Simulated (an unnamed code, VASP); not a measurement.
**Two plane-wave programs on AlFe2**

File POSCAR:

```
AlFe2
1.0
    4.1349222188      0.0000000000      0.0000000000
   -2.0674611094      3.5809476842      0.0000000000
    0.0000000000      0.0000000000      2.5522020000
Al Fe
1 2
Direct
    0.0000000000      0.0000000000      0.0000000000
    0.3333333333      0.6666666667      0.5000000000
    0.6666666667      0.3333333333      0.5000000000
```

File INCAR.step1:

```
PREC = Accurate
ENCUT = 520
ISMEAR = 0
SIGMA = 0.1
LREAL = F
LASPH = T
NELM = 150
ISPIN = 2
MAGMOM = 0 4 4
LMAXMIX = 4
NBANDS = 20
GGA = PE
ALGO = Normal
EDIFF = 1E-4
LWAVE = T
LCHARG = F
```

The input INCAR.step2:

```
PREC = Accurate
ENCUT = 520
EDIFF = 1E-6
ISMEAR = 0
SIGMA = 0.1
LREAL = F
LASPH = T
NELM = 150
ALGO = Normal
ISIF = 2
LWAVE = F
LCHARG = F
ISPIN = 2
MAGMOM = 0 4 4
LORBIT = 11
LMAXMIX = 4
METAGGA = R2SCAN
LMIXTAU = T
NBANDS = 20
ISTART = 1
```

Contents of KPOINTS:

```
Automatic mesh
0
Gamma
  12 12 16
```

Input for the unnamed code:

```yaml
crystal:
  lattice:
    - [4.1349222188, 0.0, 0.0]
    - [-2.0674611094, 3.5809476842, 0.0]
    - [0.0, 0.0, 2.552202]
  atoms:
    - { symbol: Al, position: [0.0, 0.0, 0.0] }
    - { symbol: Fe, position: [0.3333333333, 0.6666666667, 0.5], spin: 4.0 }
    - { symbol: Fe, position: [0.6666666667, 0.3333333333, 0.5], spin: 4.0 }
basis:
  ecutwfc: 500
kpoints:
  mp_grid: { grid: [12, 12, 16] }
hamiltonian:
  xc: r2scan
scf:
  occupations: { method: gaussian, width: 0.1 }
  lower_state_search: "off"
output:
  forces: true
  stress: true
  eigenvalues: true
  populations: true
magnetization:
  spin_polarized: true
```

Alike in both runs: task single point; functional r2SCAN; k mesh 12 × 12 × 16; occupations gaussian, width 0.1 eV; collinear spin.

|  | VASP | unnamed code |
| --- | --- | --- |
| version | VASP 6.6.1 | unnamed code |
| potentials or method | VASP PAW PBE potentials, release 64 (Al, Fe), cutoff 520 eV | scalar-relativistic, plane waves, PAW |
| valence electrons in the cell | 19 | 35 |

|  | VASP | unnamed code | unnamed code less VASP |
| --- | --- | --- | --- |
| gap on the k mesh at the Fermi level (eV) | none | none | - |
| pressure (GPa) | 0.9 | 1.3 | +0.37 |
| traceless stress, the component that is largest in VASP (GPa) | -3.18 | -3.38 | -0.198 |
| net moment per atom (μB) | 1.69 | 1.70 | +0.003 |
| size of the moment on the site where the two differ most (μB) | 0.06 | 0.08 | +0.025 |

VASP's potentials were made for PBE, not for r2SCAN. Site moments also hang on the region over which each program counts them. A gap of «none» marks a metal or a gap that the smearing closes. VASP's potentials hold 19 valence electrons a cell and the unnamed code's 35, so a difference there can come from the potentials and not from the codes. The unnamed code's warnings: stability check not made.

Cost of the runs:

- unnamed code: 66 s of wall time on 1 thread of an Arm Neoverse V2, started by `dft run input.yaml --threads 1 --pin off --max-ram 2560MiB --backend cpu --events-out ev --progress --plain --runs-dir out`.

Each run was timed once on a host shared with other jobs, which can slow it. A run may also have computed things that aren't shown. The unnamed code was a development build.
